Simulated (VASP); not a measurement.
Be3N2, 5 atoms in the cell. It takes space group R3m (No. 160, trigonal). The conventional cell has a = 2.835 Å, b = 2.835 Å, c = 14.556 Å, α = 90.00°, β = 90.00°, γ = 120.00°. Within 2.3 Å of Be (site symmetry 3m) lie 4 N at 1.65 to 2.19 Å and 3 Be at 2.22 Å. Within 2.3 Å of Be (site symmetry 3m) lie 4 N at 1.65 to 1.84 Å and 3 Be at 2.24 Å. Within 2.3 Å of Be (site symmetry 3m) lie 4 N at 1.68 to 1.77 Å and 6 Be at 2.22 to 2.24 Å. N (site symmetry 3m) has 5 Be at 1.65 to 1.68 Å within 2.2 Å. N (site symmetry 3m) has 7 Be at 1.77 to 2.19 Å within 2.4 Å. 

| Quantity | Value |
| --- | --- |
| Program | VASP 6.6.1 |
| Task | single point |
| Functional | PBEsol |
| Potentials or basis | VASP PAW PBE potentials, release 64 (Be, N) |
| Cutoff | 600 eV |
| k mesh | 8 × 8 × 8 |
| Occupations | gaussian, width 0.01 eV |
| Spin | no spin polarisation |
| Dipole correction | no |
| Further INCAR settings | ALGO = Normal; EDIFF = 1e-06; NBANDS = 16 |

Potentials or basis: VASP PAW PBE potentials, release 64 (Be, N).

Command:

```console
$ cat potpaw_PBE.64/Be/POTCAR potpaw_PBE.64/N/POTCAR > POTCAR
$ mpirun -np 1 vasp_std > vasp.out
```

Hardware: 1 thread of Intel Xeon 8481C, on a shared host.

**Question.** Estimate the wall time of this run.

**Answer.** Run time: 120 s on 1 thread of Intel Xeon 8481C, with other jobs on the host, peak memory 0.25 GiB. Counts: scf iterations 13, k points 65.
